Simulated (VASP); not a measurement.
CdF2: single point with PBE

CdF2:

```
Cd F
1.0
     0.00000    2.74042    2.74042
     2.74042    0.00000    2.74042
     2.74042    2.74042    0.00000
Cd F
1 2
Direct
  0.00000 0.00000 0.00000
  0.25000 0.25000 0.25000
  0.75000 0.75000 0.75000
```

```
Program                : VASP 6.6.1
Task                   : single point
Functional             : PBE
Potentials or basis    : VASP PAW PBE potentials, release 64 (Cd, F)
Cutoff                 : 520 eV
k mesh                 : 8 × 8 × 8
Occupations            : fermi-dirac, width 0.02 eV
Spin                   : no spin polarisation
Dipole correction      : no
Further INCAR settings : ALGO = Normal; EDIFF = 1e-06; NBANDS = 20
```

```
Pressure               : 0.6 GPa
Band gap on the k mesh : 2.89 eV (least direct gap 3.45 eV)
```

Levels at points of the mesh, in eV from the valence-band top:
```csv
k point,band 10,band 11,band 12,band 13,band 14,band 15,band 16,band 17
"(0.00, 0.00, 0.00)",-0.85,-0.56,-0.56,-0.56,2.89,12.45,12.45,12.45
"(0.50, 0.00, 0.00)",-1.65,-1.65,-0.43,-0.43,6.79,8.98,14.05,14.05
"(0.50, 0.50, 0.00)",-2.70,-0.41,-0.08,-0.08,7.58,9.37,11.81,13.83
```

Run time: 15 s on 1 thread of Intel(R) Xeon(R) 6975P-C (Granite Rapids) (shared host), peak memory 0.17 GiB.

A k mesh can miss the band edges.
